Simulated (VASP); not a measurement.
# NaH20BrO10 in VASP: notebook

The runs below take NaH20BrO10 through single point, with PBE+D3(BJ).

Everything below comes from runs of VASP 6.6.1. Logs are shortened: lines on timing, memory, paths and dates and some standing lists are left out, and cuts for length are marked.

### 1 The cell of the first run

The cell holds a disordered packing, 32 atoms: a = 7.647 Å, b = 7.647 Å, c = 7.647 Å, α = 90.00°, β = 90.00°, γ = 90.00°.

### 2 Single point, PBE+D3(BJ)

The input, INCAR:

```
PREC = Accurate ; ENCUT = 520
EDIFF = 1E-6 ; ISMEAR = -1
SIGMA = 0.02 ; LREAL = Auto
LASPH = T ; NELM = 120
ALGO = Normal ; ISIF = 2
LWAVE = F ; LCHARG = T
GGA = PE ; IVDW = 12
LELF = T ; LVHAR = T
NBANDS = 69 ; GGA_COMPAT = F
```

The input, KPOINTS:

```
Automatic mesh
0
Gamma
  1 1 1
```

The input, POSCAR:

```
NaH20BrO10
1.0
    7.6471670000      0.0000000000      0.0000000000
    0.0000000000      7.6471670000      0.0000000000
    0.0000000000      0.0000000000      7.6471670000
O H Na Br
10 20 1 1
Direct
    0.6442778090      0.7396072297      0.4700825809
    0.0441601445     -0.0310310995      0.6797811529
    0.1688337655      0.5655035388      0.2964627293
    0.4922476520      0.5910031780      0.1863042876
    0.8525902468      0.3903014018      0.4534751235
    0.1782882471      0.6197850786     -0.0576814917
    0.8135431069      0.6625983191      0.8558071244
    0.2909704993      0.1110215064      0.1371619058
    0.3553734344     -0.0469977967      0.8381535280
    0.9987097183     -0.0393740584      0.3052633740
    0.7333434722      0.7879911606      0.3961074735
    0.5613451360      0.6955255456      0.3822592079
    0.0013076738     -0.0572499594      0.5605343783
   -0.0541769259      0.0593160840      0.7008870082
    0.1138199283      0.6801603783      0.2937558445
    0.0782773542      0.4934507119      0.3617810360
    0.3873722125      0.5366170243      0.2106008670
    0.5682758072      0.4886646257      0.1513632434
    0.8144715553      0.3127301915      0.5509360525
    0.8160538406      0.5078482005      0.4671141614
    0.2729376774      0.6937209557     -0.0116252202
    0.1628184660      0.5381077725      0.0341172097
    0.7752413410      0.5394415997      0.8799729364
    0.9274284189      0.6942832555      0.9142993739
    0.4048165811      0.1529586055      0.1686245377
    0.3222108266      0.0133382729      0.0715820643
    0.4134733817      0.0650567720      0.8168776751
    0.2449273045     -0.0480308590      0.7671076099
    0.9255453686      0.0459778111      0.2403896763
    1.1168711236      0.0090883330      0.2844059767
    0.5382646933      0.7470478937      0.7666499241
    0.6285595698      0.2688315817      0.8245014134
```

Potentials or basis: VASP PAW PBE potentials, release 64 (O, H, Na_pv, Br).

On the command line:

```
$ cat potpaw_PBE.64/O/POTCAR potpaw_PBE.64/H/POTCAR potpaw_PBE.64/Na_pv/POTCAR potpaw_PBE.64/Br/POTCAR > POTCAR
$ mpirun -np 1 vasp_gam > vasp.out
```

OUTCAR:

```text
PREC = Accurate
   ENCUT = 520
   EDIFF = 1E-6
   ISMEAR = -1
   LREAL = Auto
   LASPH = T
   NELM = 120
   ISIF = 2
   GGA = PE
   IVDW = 12
 IVDW          = 12

 ion  position               nearest neighbor table
   1  0.644  0.740  0.470-  11 0.96  12 0.98
   2  0.044  0.969  0.680-  13 0.99  14 1.03
   3  0.169  0.566  0.296-  15 0.97  16 1.02
   4  0.492  0.591  0.186-  17 0.92  18 1.01
   5  0.853  0.390  0.453-  20 0.95  19 1.00
   6  0.178  0.620  0.942-  22 0.95  21 0.98
   7  0.814  0.663  0.856-  23 1.00  24 1.01  31 2.31
   8  0.291  0.111  0.137-  26 0.93  25 0.96
   9  0.355  0.953  0.838-  27 0.98  28 1.00  31 2.18
  10  0.999  0.961  0.305-  30 0.99  29 0.99
  11  0.733  0.788  0.396-   1 0.96
  12  0.561  0.696  0.382-   1 0.98
  13  0.001  0.943  0.561-   2 0.99
  14  0.946  0.059  0.701-   2 1.03
  15  0.114  0.680  0.294-   3 0.97
  16  0.078  0.493  0.362-   3 1.02
[... 12 lines left out ...]
  29  0.926  0.046  0.240-  10 0.99
  30  0.117  0.009  0.284-  10 0.99
  31  0.538  0.747  0.767-   9 2.18   7 2.31
  32  0.629  0.269  0.825-

  LATTYP: Found a simple cubic cell.
 ALAT       =     7.6471670000

  Lattice vectors:

 A1 = (   7.6471670000,   0.0000000000,   0.0000000000)
 A2 = (   0.0000000000,   7.6471670000,   0.0000000000)
 A3 = (   0.0000000000,   0.0000000000,   7.6471670000)

Analysis of symmetry for initial positions (statically):
=====================================================================
 Subroutine PRICEL returns:
 Original cell was already a primitive cell.

 Routine SETGRP: Setting up the symmetry group for a
 simple cubic supercell.

 Subroutine GETGRP returns: Found  1 space group operations
 (whereof  1 operations were pure point group operations)
 out of a pool of 48 trial point group operations.

The static configuration has the point symmetry C_1 .

Analysis of symmetry for dynamics (positions and initial velocities):
=====================================================================
 Subroutine PRICEL returns:
 Original cell was already a primitive cell.

 Routine SETGRP: Setting up the symmetry group for a
 simple cubic supercell.

 Subroutine GETGRP returns: Found  1 space group operations
 (whereof  1 operations were pure point group operations)
 out of a pool of 48 trial point group operations.

The dynamic configuration has the point symmetry C_1 .

 Subroutine INISYM returns: Found  1 space group operations
 (whereof  1 operations are pure point group operations),
 and found     1 'primitive' translations

----------------------------------------------------------------------------------------

                                     Primitive cell

  volume of cell :     447.1999

  direct lattice vectors                    reciprocal lattice vectors
     7.647167000  0.000000000  0.000000000     0.130767381  0.000000000  0.000000000
     0.000000000  7.647167000  0.000000000     0.000000000  0.130767381  0.000000000
     0.000000000  0.000000000  7.647167000     0.000000000  0.000000000  0.130767381

  length of vectors
     7.647167000  7.647167000  7.647167000     0.130767381  0.130767381  0.130767381

  position of ions in fractional coordinates (direct lattice)
     0.644277809  0.739607230  0.470082581
     0.044160144  0.968968901  0.679781153
     0.168833765  0.565503539  0.296462729
     0.492247652  0.591003178  0.186304288
     0.852590247  0.390301402  0.453475123
     0.178288247  0.619785079  0.942318508
[... 24 lines left out ...]
     0.538264693  0.747047894  0.766649924
     0.628559570  0.268831582  0.824501413

  ion indices of the primitive-cell ions
   primitive index   ion index
                 1           1
                 2           2
                 3           3
                 4           4
                 5           5
                 6           6
[... 24 lines left out ...]
                31          31
                32          32

----------------------------------------------------------------------------------------

 KPOINTS: Automatic mesh

Automatic generation of k-mesh.
 Grid dimensions read from file:
 generate k-points for:    1    1    1

 Generating k-lattice:

  Cartesian coordinates                     Fractional coordinates (reciprocal lattice)
     0.130767381  0.000000000  0.000000000     1.000000000  0.000000000  0.000000000
     0.000000000  0.130767381  0.000000000     0.000000000  1.000000000  0.000000000
     0.000000000  0.000000000  0.130767381     0.000000000  0.000000000  1.000000000

  Length of vectors
     0.130767381  0.130767381  0.130767381

  Shift w.r.t. Gamma in fractional coordinates (k-lattice)
     0.000000000  0.000000000  0.000000000

 Subroutine IBZKPT returns following result:
 ===========================================

 Found      1 irreducible k-points:

 Following reciprocal coordinates:
            Coordinates               Weight
  0.000000  0.000000  0.000000      1.000000
   k-points           NKPTS =      1   k-points in BZ     NKDIM =      1   number of bands    NBANDS=     69
   number of dos      NEDOS =    301   number of ions     NIONS =     32
   total plane-waves  NPLWV = 216000
   dimension x,y,z NGX =    60 NGY =   60 NGZ =   60
   dimension x,y,z NGXF=   120 NGYF=  120 NGZF=  120
   ions per type =              10  20   1   1
   NGX,Y,Z   is equivalent  to a cutoff of  13.04, 13.04, 13.04 a.u.
   NGXF,Y,Z  is equivalent  to a cutoff of  26.09, 26.09, 26.09 a.u.
 SYSTEM =  unknown system
   PREC   = accura    normal or accurate (medium, high low for compatibility)
   ISTART =      0    job   : 0-new  1-cont  2-samecut
   ICHARG =      2    charge: 1-file 2-atom 10-const
   ISPIN  =      1    spin polarized calculation?
   LNONCOLLINEAR =      F non collinear calculations
   LSORBIT =      F    spin-orbit coupling
   LASPH  =      T    aspherical Exc in radial PAW
   ENCUT  =  520.0 eV  38.22 Ry    6.18 a.u.  14.22 14.22 14.22*2*pi/ulx,y,z
   NELM   =    120;   NELMIN=  2; NELMDL= -5     # of ELM steps
   EDIFF  = 0.1E-05   stopping-criterion for ELM
   LREAL  =      T    real-space projection
   EDIFFG = 0.1E-04   stopping-criterion for IOM
   NSW    =      0    number of steps for IOM
   IBRION =     -1    ionic relax: 0-MD 1-quasi-New 2-CG
   NFREE  =      0    steps in history (QN), initial steepest desc. (CG)
   ISIF   =      2    stress and relaxation
   ISYM   =      2    0-nonsym 1-usesym 2-fastsym
   POTIM  = 0.5000    time-step for ionic-motion
   TEBEG  =    0.0;   TEEND  =   0.0 temperature during run
   PSTRESS=    0.0 pullay stress
   NELECT =      94.0000    total number of electrons
   NUPDOWN=      -1.0000    fix difference up-down
   EMIN   =  10.00;   EMAX   =-10.00  energy-range for DOS
   EFERMI =   0.00;   METHOD = LEGACY
   ISMEAR =    -1;   SIGMA  =   0.02  broadening in eV -4-tet -1-fermi 0-gaus
   EFERMI_NEDOS =   21; number of points for ismear=-14 and -15
   IALGO  =     38    algorithm
   IMIX   =      4    mixing-type and parameters
     AMIX     =   0.40;   BMIX     =  1.00
     AMIX_MAG =   1.60;   BMIX_MAG =  1.00
  volume/ion in A,a.u.               =      13.97        94.31
  Fermi-wavevector in a.u.,A,eV,Ry     =   0.973383  1.839426 12.891160  0.947474
  Thomas-Fermi vector in A             =   2.103757
   LORBIT       =      0    0 simple, 1 ext, 2 COOP (PROOUT), +10 PAW based schemes
   GGA     = PE    functional components
   LHFCALC =     F    Hartree Fock is set to
   AEXX    =    0.0000 exact exchange contribution
   IVDW    =    12    specifies the selected vdW correction
   LEPSILON=     F    determine dielectric tensor
   LRPA    =     F    only Hartree local field effects (RPA)
 non-spin polarized calculation
  energy-cutoff  :      520.00
  volume of cell :      447.20
 maximum number of plane-waves:      6027
 NGX is ok and might be reduce to    60

 number of electron      93.9999977 magnetization

 Free energy of the ion-electron system (eV)
  ---------------------------------------------------
  ext. energy  EPLUGINS =         0.00000000
  ---------------------------------------------------
  free energy    TOTEN  =      -150.73986725 eV

  energy without entropy =     -150.73986725  energy(sigma->0) =     -150.73986725

 E-fermi :  -2.5911     XC(G=0):  -6.0531

 val. band max:       -3.1709067016   @ k =   0.0000   0.0000   0.0000
 cond. band min:       0.2779298678   @ k =   0.0000   0.0000   0.0000
 fundamental gap:      3.4488365693
 Fermi energy:        -2.5911147374

 k-point     1 :       0.0000    0.0000    0.0000
  band No.  band energies     occupation
      1     -24.8753      2.00000
      2     -24.8519      2.00000
      3     -24.8226      2.00000
      4     -23.3754      2.00000
      5     -23.2160      2.00000
      6     -22.9185      2.00000
[... 51 lines left out ...]
     58       4.9132      0.00000
     59       5.1180      0.00000
 [bands above 59 left out]

------------------------ aborting loop because EDIFF is reached ----------------------------------------

 Edisp (eV)   -1.08932

 E8    (eV) :    -0.2728

  FORCE on cell =-STRESS in cart. coord.  units (eV):
  Direction    XX          YY          ZZ          XY          YZ          ZX
  --------------------------------------------------------------------------------------
  -------------------------------------------------------------------------------------
  Total      -1.08129    -0.48141     1.14536     1.35992     1.96632    -0.94174
  in kB      -3.87391    -1.72473     4.10345     4.87216     7.04471    -3.37397
  external pressure =       -0.50 kB  Pullay stress =        0.00 kB

 VOLUME and BASIS-vectors are now :
 -----------------------------------------------------------------------------
  energy-cutoff  :      520.00
  volume of cell :      447.20
      direct lattice vectors                 reciprocal lattice vectors
     7.647167000  0.000000000  0.000000000     0.130767381  0.000000000  0.000000000
     0.000000000  7.647167000  0.000000000     0.000000000  0.130767381  0.000000000
     0.000000000  0.000000000  7.647167000     0.000000000  0.000000000  0.130767381

 POSITION                                       TOTAL-FORCE (eV/Angst)
 -----------------------------------------------------------------------------------
      4.92690      5.65590      3.59480        -0.342298     -0.138238      0.482159
      0.33770      7.40987      5.19840        -2.571343      1.599533     -0.463899
      1.29110      4.32450      2.26710        -1.418703     -0.900466      1.031889
      3.76430      4.51950      1.42470         3.901821     -0.036908     -1.291340
      6.51990      2.98470      3.46780         1.069089     -2.034301     -0.677983
      1.36340      4.73960      7.20607         0.561948      1.441692     -1.201327
[... 24 lines left out ...]
      4.11620      5.71280      5.86270         0.605352     -0.398929     -0.249694
      4.80670      2.05580      6.30510         0.216605      0.089676      0.062177
 -----------------------------------------------------------------------------------
    total drift:                                0.004515      0.003946     -0.002030

  FREE ENERGIE OF THE ION-ELECTRON SYSTEM (eV)
  ---------------------------------------------------
  free  energy   TOTEN  =      -151.8291843158 eV

  energy  without entropy=     -151.8291843158  energy(sigma->0) =     -151.82918432
```

It took 2.3 min on 1 thread of Intel Xeon (Emerald Rapids), shared host; peak memory 0.48 GiB.

Results:

```
Free energy                : -151.8292 eV
Pressure                   : 0.0 GPa
Largest force              : 4.110 eV/Å
Band gap on the k mesh     : 3.45 eV
Dispersion energy per atom : -0.034 eV
```

Forces in eV/Å, atoms in the order of the input:
```
O   -0.342 -0.138  0.482
O   -2.571  1.600 -0.464
O   -1.419 -0.900  1.032
O    3.902 -0.037 -1.291
O    1.069 -2.034 -0.678
O    0.562  1.442 -1.201
O    0.052 -0.001  0.585
O   -1.050  1.694  2.081
O   -0.526 -0.805 -0.385
O   -0.431  0.427 -0.328
H    0.669  0.550 -0.150
H   -0.170 -0.390 -0.334
H    0.823 -0.404 -0.166
H    1.728 -1.093  0.653
H    0.006  0.334 -0.123
H    0.887  0.280 -0.516
H   -3.210 -1.150  0.991
H   -0.503  1.279  0.162
H   -0.087  1.213 -0.252
H   -1.051  1.091  0.924
H   -0.439 -0.151 -0.205
H   -0.280 -1.111  1.173
H    0.895  0.633 -0.014
H   -0.928 -0.882 -0.706
H    0.592  0.657  0.422
H    0.225 -2.128 -2.102
H    0.238  0.518 -0.065
H    0.103  0.312  0.363
H    0.341 -0.590  0.433
H    0.094  0.095 -0.135
Na   0.605 -0.399 -0.250
Br   0.217  0.090  0.062
```

Caveat: the k points lie up to 0.82 Å⁻¹ apart.

### 3 Single point, PBE+D3(BJ)

The input, INCAR:

```
PREC = Accurate
ENCUT = 520
EDIFF = 1E-6
ISMEAR = -1
SIGMA = 0.02
LREAL = Auto
LASPH = T
NELM = 120
ALGO = Normal
ISIF = 2
LWAVE = F
LCHARG = F
GGA = PE
IVDW = 12
NBANDS = 69
GGA_COMPAT = F
```

KPOINTS is that of step 2.

The input, POSCAR:

```
NaH20BrO10
1.0
    7.6471670000      0.0000000000      0.0000000000
    0.0000000000      7.6471670000      0.0000000000
    0.0000000000      0.0000000000      7.6471670000
O H Na Br
10 20 1 1
Direct
    0.7190375207      0.7206067293      0.5126212099
    0.1296689349     -0.0000523070      0.7532724210
    0.2070309175      0.4401630042      0.3738247118
    0.5054813109      0.7215613311     -0.0771789082
    0.6948194017      0.1937972585      0.4070657800
    0.1607784948      0.3605518227     -0.1686899214
    0.8898197202      0.5981169236      0.8265021543
    0.3574657125      0.1230521054      0.2670662220
    0.4714294849     -0.0685613378      0.6513784778
    0.9358759917     -0.0253688719      0.4299762252
    0.6236427163      0.6642982950      0.4425691240
    0.7707298664      0.8127061956      0.4413268338
    0.0770089106     -0.0190658841      0.6298803204
    0.1239151702      0.1342065630      0.7424841121
    0.3018372686      0.4846631439      0.4467929104
    0.2312098062      0.3221585196      0.3365821617
    0.5792602672      0.6294880182     -0.0330056869
    0.5787764279      0.8107708384     -0.1397511000
    0.6782511746      0.2207222622      0.5454045923
    0.7423664214      0.3019026523      0.3702416856
    0.0460824250      0.4201948251     -0.1545147373
    0.1817666595      0.3251138624     -0.0496131443
    0.8230629722      0.5063312989      0.8874789840
    0.8181461187      0.6190266278      0.7283481582
    0.4448575531      0.1833227913      0.3374583032
    0.3942375000      0.1294858606      0.1384434262
    0.5463853477     -0.0343395142      0.5573959611
    0.4210055829      0.0466316480      0.6780157933
    0.8304513292      0.0600091511      0.4310354410
    0.9833445510     -0.0029161126      0.3141163257
    0.2410042830      0.7247128250      0.7762613266
    0.6061329640      0.2959919667      0.8631693279
```

Potentials or basis: VASP PAW PBE potentials, release 64 (O, H, Na_pv, Br).

On the command line:

```
$ cat potpaw_PBE.64/O/POTCAR potpaw_PBE.64/H/POTCAR potpaw_PBE.64/Na_pv/POTCAR potpaw_PBE.64/Br/POTCAR > POTCAR
$ mpirun -np 1 vasp_gam > vasp.out
```

Run time: 72 s. Hardware: 1 thread of Intel Xeon 8481C, shared host; peak memory 0.48 GiB.

The run converged. Its results:

| Quantity | Value |
| --- | --- |
| Free energy | -150.7987 eV |
| Pressure | -0.3 GPa |
| Largest force | 4.072 eV/Å |
| Band gap on the k mesh | 2.91 eV |
| Dispersion energy per atom | -0.035 eV |

Forces on the atoms (eV/Å):
```
O   -1.432 -1.532 -0.443
O   -1.159  1.727 -2.454
O   -0.547  1.433  0.331
O   -0.010  1.244 -0.263
O   -1.549 -0.051  3.765
O   -0.778  0.415 -0.059
O    1.384 -0.323  1.813
O   -0.478 -0.113 -1.784
O   -0.605  0.799  0.197
O   -0.458  0.284 -0.122
H    1.040  0.754  0.699
H    0.710  0.092 -0.287
H    0.371 -0.189  1.397
H    0.390 -1.327  1.041
H   -0.172 -0.575 -0.264
H    0.615 -0.801 -0.083
H    0.268 -0.352 -0.083
H   -0.671 -0.951  0.485
H    0.126 -0.318 -2.047
H    0.782  1.375 -0.775
H    0.290  0.086 -0.730
H    0.624 -0.261  0.462
H   -0.316 -0.126  0.010
H   -0.996  0.564 -1.950
H    0.592 -0.179 -0.513
H   -0.035  0.105  1.950
H    0.698 -0.540 -0.726
H   -0.337 -0.342  0.543
H    1.117 -0.381 -0.114
H    0.359 -0.196  0.002
Na   0.076 -0.107  0.242
Br   0.099 -0.214 -0.239
```

Stress tensor (GPa, compression positive):
```
 0.98 -1.15 -0.49
-1.15  0.41 -0.46
-0.49 -0.46 -2.41
```

Levels at points of the mesh, in eV from the valence-band top:
| k point | band 44 | band 45 | band 46 | band 47 | band 48 | band 49 | band 50 | band 51 |
| --- | --- | --- | --- | --- | --- | --- | --- | --- |
| (0.00, 0.00, 0.00) | -1.16 | -0.48 | -0.28 | 0.00 | 2.91 | 5.10 | 5.30 | 5.82 |

Caveat: the k points lie up to 0.82 Å⁻¹ apart; the atoms stand as in a frame of molecular dynamics.

[end of part 1 of 2]
